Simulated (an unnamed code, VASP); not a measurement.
Li2IF: VASP beside the unnamed code

```
F I Li
1.0
     1.88595    1.08886    5.72517
    -1.88595    1.08886    5.72517
     0.00000   -2.17771    5.72517
F I Li
1 1 2
Cartesian
  1.8860 1.0889 5.7252
  0.0000 0.0000 8.5878
  0.0000 0.0000 4.6718
  0.0000 0.0000 12.5037
```

Alike in both runs: task single point; functional PBE; k mesh 8 × 8 × 8; non-collinear spin, spin-orbit coupling.

|  | VASP | unnamed code |
| --- | --- | --- |
| version | VASP 6.6.1 | unnamed code |
| potentials or method | VASP PAW PBE potentials, release 64 (F, I, Li_sv) | plane waves, PAW |
| plane-wave cutoff (eV) | 520 | 420 |
| occupations | gaussian, width 0.01 eV | fixed |
| valence electrons in the cell | 20 | 30 |

|  | VASP | unnamed code | unnamed code less VASP |
| --- | --- | --- | --- |
| net moment per atom (μB) | 0.00 | 0.00 | 0.000 |

VASP's potentials hold 20 valence electrons a cell and the unnamed code's 30, so a difference there can come from the potentials and not from the codes.

Noted on VASP's run: the cutoff is short for stress, so the pressure is rough.
